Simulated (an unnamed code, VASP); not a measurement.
Two plane-wave programs on Si3O2

```
Si O
1.0
     2.70144    0.00000    0.00000
    -1.35072    2.33952    0.00000
     0.00000    0.00000   12.52054
Si O
3 2
Cartesian
  0.0000 0.0000 0.0000
  0.0000 1.5597 7.3102
  1.3507 0.7798 5.2104
  0.0000 1.5597 0.9148
  1.3507 0.7798 11.6058
```

Alike in both runs: functional PBE; k mesh 18 × 18 × 4; occupations gaussian, width 0.1 eV; no spin polarisation.

The unnamed code relaxed the structure, and its values are those at the end. VASP's run is a single point on that final structure, the one shown.

```csv
,VASP,unnamed code
version,VASP 6.6.1,unnamed code
potentials or method,"VASP PAW PBE potentials, release 64 (Si, O)","scalar-relativistic, plane waves, PAW"
plane-wave cutoff (eV),600,420
valence electrons in the cell,24,24
```

```csv
,VASP,unnamed code,unnamed code less VASP
gap on the k mesh at the Fermi level (eV),none,none,-
pressure (GPa),0.1,0.0,-0.06
rms of the force components (eV/Å),0.005,0.001,-0.0038
```

A gap of «none» marks a metal or a gap that the smearing closes. With one functional, cell and mesh, what is left measures potentials, basis and numerics.

How long it took:

- unnamed code: 257 s of wall time on 1 thread of an Intel Xeon Platinum 8259CL (Skylake/Cascade Lake), started by `dft run input.yaml --threads 1 --pin off --max-ram 2560MiB --backend cpu --events-out ev --progress --plain --runs-dir out`.

Each run was timed once on a shared host, so it is rough. The unnamed code's time covers its whole relaxation, of 14 steps. The unnamed code was a development build.
